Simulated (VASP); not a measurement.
# Si (I4_1/amd) in VASP: single point with PBEsol

Aim: the single point of Si with PBEsol.

Everything below comes from runs of VASP 6.6.1. Logs are shortened: lines on timing, memory, paths and dates and some standing lists are left out, and cuts for length are marked.

## 1. The cell of the first run

The structure is tetragonal, space group I4_1/amd (No. 141). The conventional cell has a = 3.881 Å, b = 3.881 Å, c = 5.390 Å, α = 90.00°, β = 90.00°, γ = 90.00°. Within 3.1 Å of Si (site symmetry -4m2) lie 4 Si at 2.36 Å.

## 2. Single point, PBEsol, non-collinear spin, zero start, spin-orbit coupling

The input, INCAR:

```
SYSTEM = Si
  PREC = Accurate
  ENCUT = 500
  EDIFF = 1E-6
  ISMEAR = 0
  SIGMA = 0.01
  LREAL = .FALSE.
  LASPH = .TRUE.
  NELM = 200
  ALGO = Normal
  ISIF = 2
  LWAVE = .FALSE.
  LCHARG = .TRUE.
  MAGMOM = 0 0 0 0 0 0
  LORBIT = 11
  LSORBIT = .TRUE.
  GGA_COMPAT = .FALSE.
  LORBMOM = .TRUE.
  GGA = PS
  LVHAR = .TRUE.
  NBANDS = 20
```

The input, KPOINTS:

```
regular mesh
0
G
  10 10 10
  0 0 0
```

The input, POSCAR:

```
Si
1.0
    0.0000000000      2.7439987351      2.6951656508
    2.7439987351      0.0000000000      2.6951656508
    2.7439987351      2.7439987351      0.0000000000
Si
2
Direct
    0.0000000000      0.0000000000      0.0000000000
    0.2500000000      0.2500000000      0.2500000000
```

Potentials or basis: VASP PAW PBE potentials, release 64 (Si).

On the command line:

```console
> cat potpaw_PBE.64/Si/POTCAR > POTCAR
> mpirun -np 1 vasp_ncl > vasp.out
```

OUTCAR:

```text
SYSTEM = Si
   PREC = Accurate
   ENCUT = 500
   EDIFF = 1E-6
   ISMEAR = 0
   LREAL = .FALSE.
   LASPH = .TRUE.
   NELM = 200
   ISIF = 2
   LORBIT = 11
   LSORBIT = .TRUE.
   GGA = PS

 ion  position               nearest neighbor table
   1  0.000  0.000  0.000-   2 2.36   2 2.36   2 2.36   2 2.36
   2  0.250  0.250  0.250-   1 2.36   1 2.36   1 2.36   1 2.36

  LATTYP: Found a body centered tetragonal cell.
 ALAT       =     3.8806002263
 C/A-ratio  =     1.3890457628

  Lattice vectors:

 A1 = (   0.0000000000,  -2.7439987351,  -2.6951656508)
 A2 = (   0.0000000000,   2.7439987351,  -2.6951656508)
 A3 = (   2.7439987351,   0.0000000000,   2.6951656508)

Analysis of symmetry for initial positions (statically):
=====================================================================
 Subroutine PRICEL returns:
 Original cell was already a primitive cell.

 Routine SETGRP: Setting up the symmetry group for a
 body centered tetragonal supercell.

 Subroutine GETGRP returns: Found 16 space group operations
 (whereof  8 operations were pure point group operations)
 out of a pool of 16 trial point group operations.

The static configuration has the point symmetry D_2d.
 The point group associated with its full space group is D_4h.

Analysis of symmetry for dynamics (positions and initial velocities):
=====================================================================
 Subroutine PRICEL returns:
 Original cell was already a primitive cell.

 Routine SETGRP: Setting up the symmetry group for a
 body centered tetragonal supercell.

 Subroutine GETGRP returns: Found 16 space group operations
 (whereof  8 operations were pure point group operations)
 out of a pool of 16 trial point group operations.

The dynamic configuration has the point symmetry D_2d.
 The point group associated with its full space group is D_4h.

Analysis of structural, dynamic, and magnetic symmetry:
=====================================================================
 Subroutine PRICEL returns:
 Original cell was already a primitive cell.

 Routine SETGRP: Setting up the symmetry group for a
 body centered tetragonal supercell.

 Subroutine GETGRP returns: Found 16 space group operations
 (whereof  8 operations were pure point group operations)
 out of a pool of 16 trial point group operations.

[... 733 lines left out ...]

 POSITION                                       TOTAL-FORCE (eV/Angst)
 -----------------------------------------------------------------------------------
      0.00000      0.00000      0.00000         0.000000      0.000000     -0.000000
      1.37200      1.37200      1.34758        -0.000000     -0.000000      0.000000
 -----------------------------------------------------------------------------------
    total drift:                                0.000000     -0.000000     -0.000000

  FREE ENERGIE OF THE ION-ELECTRON SYSTEM (eV)
  ---------------------------------------------------
  free  energy   TOTEN  =       -11.4891305444 eV

  energy  without entropy=      -11.4891305444  energy(sigma->0) =      -11.48913054

 orbital moment (x)

 # of ion     p       tot
 --------------------------------
  1         0.000   0.000
  2         0.000   0.000
 --------------------------------
            0.000   0.000

 orbital moment (y)

 # of ion     p       tot
 --------------------------------
  1         0.000   0.000
  2         0.000   0.000
 --------------------------------
            0.000   0.000

 orbital moment (z)

 # of ion     p       tot
 --------------------------------
  1         0.000   0.000
  2         0.000   0.000
 --------------------------------
            0.000   0.000

 Spin-Orbit-Coupling matrix elements

 Ion:    1  E_soc:     -0.0003237
 l=   1
     0.0000000    -0.0000541    -0.0000537
    -0.0000541     0.0000000    -0.0000541
    -0.0000537    -0.0000541     0.0000000
 l=   2
     0.0000000     0.0000000     0.0000000     0.0000000     0.0000000
     0.0000000     0.0000000     0.0000000     0.0000000     0.0000000
     0.0000000     0.0000000     0.0000000     0.0000000     0.0000000
     0.0000000     0.0000000     0.0000000     0.0000000     0.0000000
     0.0000000     0.0000000     0.0000000     0.0000000     0.0000000
 l=   3
     0.0000000     0.0000000     0.0000000     0.0000000     0.0000000     0.0000000     0.0000000
     0.0000000     0.0000000     0.0000000     0.0000000     0.0000000     0.0000000     0.0000000
     0.0000000     0.0000000     0.0000000     0.0000000     0.0000000     0.0000000     0.0000000
     0.0000000     0.0000000     0.0000000     0.0000000     0.0000000     0.0000000     0.0000000
     0.0000000     0.0000000     0.0000000     0.0000000     0.0000000     0.0000000     0.0000000
     0.0000000     0.0000000     0.0000000     0.0000000     0.0000000     0.0000000     0.0000000
     0.0000000     0.0000000     0.0000000     0.0000000     0.0000000     0.0000000     0.0000000

 Ion:    2  E_soc:     -0.0003237
 l=   1
     0.0000000    -0.0000541    -0.0000537
    -0.0000541     0.0000000    -0.0000541
    -0.0000537    -0.0000541     0.0000000
 l=   2
     0.0000000     0.0000000     0.0000000     0.0000000     0.0000000
     0.0000000     0.0000000     0.0000000     0.0000000     0.0000000
     0.0000000     0.0000000     0.0000000     0.0000000     0.0000000
     0.0000000     0.0000000     0.0000000     0.0000000     0.0000000
     0.0000000     0.0000000     0.0000000     0.0000000     0.0000000
 l=   3
     0.0000000     0.0000000     0.0000000     0.0000000     0.0000000     0.0000000     0.0000000
     0.0000000     0.0000000     0.0000000     0.0000000     0.0000000     0.0000000     0.0000000
     0.0000000     0.0000000     0.0000000     0.0000000     0.0000000     0.0000000     0.0000000
     0.0000000     0.0000000     0.0000000     0.0000000     0.0000000     0.0000000     0.0000000
     0.0000000     0.0000000     0.0000000     0.0000000     0.0000000     0.0000000     0.0000000
     0.0000000     0.0000000     0.0000000     0.0000000     0.0000000     0.0000000     0.0000000
     0.0000000     0.0000000     0.0000000     0.0000000     0.0000000     0.0000000     0.0000000

 total charge

# of ion       s       p       d       tot
------------------------------------------
    1        0.752   0.929   0.000   1.681
    2        0.752   0.929   0.000   1.681
--------------------------------------------------
tot          1.504   1.858   0.000   3.363

 magnetization (x)

# of ion       s       p       d       tot
------------------------------------------
    1        0.000  -0.000   0.000  -0.000
    2        0.000  -0.000   0.000  -0.000
--------------------------------------------------
tot          0.000  -0.000   0.000  -0.000

 magnetization (y)

# of ion       s       p       d       tot
------------------------------------------
    1        0.000   0.000   0.000   0.000
    2        0.000   0.000   0.000   0.000
--------------------------------------------------
tot          0.000   0.000   0.000   0.000

 magnetization (z)

# of ion       s       p       d       tot
------------------------------------------
    1       -0.000  -0.000   0.000  -0.000
    2        0.000   0.000   0.000   0.000
--------------------------------------------------
tot         -0.000  -0.000   0.000  -0.000
```

OSZICAR:

```text
N       E                     dE             d eps       ncg     rms          rms(c)
DAV:   1     0.958700832166E+01    0.95870E+01   -0.27634E+03  4080   0.616E+02
DAV:   2    -0.107895024209E+02   -0.20377E+02   -0.18629E+02  5356   0.105E+02
DAV:   3    -0.116950578094E+02   -0.90556E+00   -0.89281E+00  5192   0.178E+01
DAV:   4    -0.117041996328E+02   -0.91418E-02   -0.91347E-02  4964   0.229E+00
DAV:   5    -0.117043170888E+02   -0.11746E-03   -0.11745E-03  4780   0.250E-01    0.488E+00
DAV:   6    -0.115563149975E+02    0.14800E+00   -0.45322E-02  4656   0.123E+00    0.292E+00
DAV:   7    -0.114882295777E+02    0.68085E-01   -0.88787E-02  4512   0.179E+00    0.188E-01
DAV:   8    -0.114889621983E+02   -0.73262E-03   -0.75492E-03  4652   0.510E-01    0.154E-01
DAV:   9    -0.114890886789E+02   -0.12648E-03   -0.16090E-04  4924   0.855E-02    0.717E-02
DAV:  10    -0.114891272927E+02   -0.38614E-04   -0.39729E-05  4608   0.391E-02    0.236E-02
DAV:  11    -0.114891307181E+02   -0.34254E-05   -0.14395E-05  4668   0.218E-02    0.622E-03
DAV:  12    -0.114891305444E+02    0.17369E-06   -0.34922E-07  3184   0.420E-03
   1 F= -.11489131E+02 E0= -.11489131E+02  d E =-.471426E-16  mag=    -0.0000     0.0000     0.0000
```

stdout:

```text
POSCAR found type information on POSCAR Si
 POSCAR found :  1 types and       2 ions
 scaLAPACK will be used
 -----------------------------------------------------------------------------
|                                                                             |
|                                                                             |
|     You enforced a specific xc type in the INCAR file but a different       |
|     I HOPE YOU KNOW WHAT YOU ARE DOING!                                     |
|                                                                             |
 -----------------------------------------------------------------------------

 LDA part: xc-table for (Slater+PW92), standard interpolation
 POSCAR, INCAR and KPOINTS ok, starting setup
 FFT: planning ... GRIDC
 FFT: planning ... GRID_SOFT
 FFT: planning ... GRID
 WAVECAR not read
 entering main loop
```

Run time: 3.3 min. Hardware: 1 thread of Oxide Virtual Turin-like, shared host; peak memory 0.26 GiB.

What came out:

```yaml
Free_energy: -11.4891 eV
Pressure: -1.0 GPa
Net_moment: 0.00 μB per cell
Valence_electrons_inside_the_program's_atomic_spheres: Si 1.68
```

Moments on the atoms (μB; x, y, z):
```
Si  0.00 0.00 0.00
Si  0.00 0.00 0.00
```

Caveat: the PAW data sets were made with another functional, which shifts forces and pressure a little.
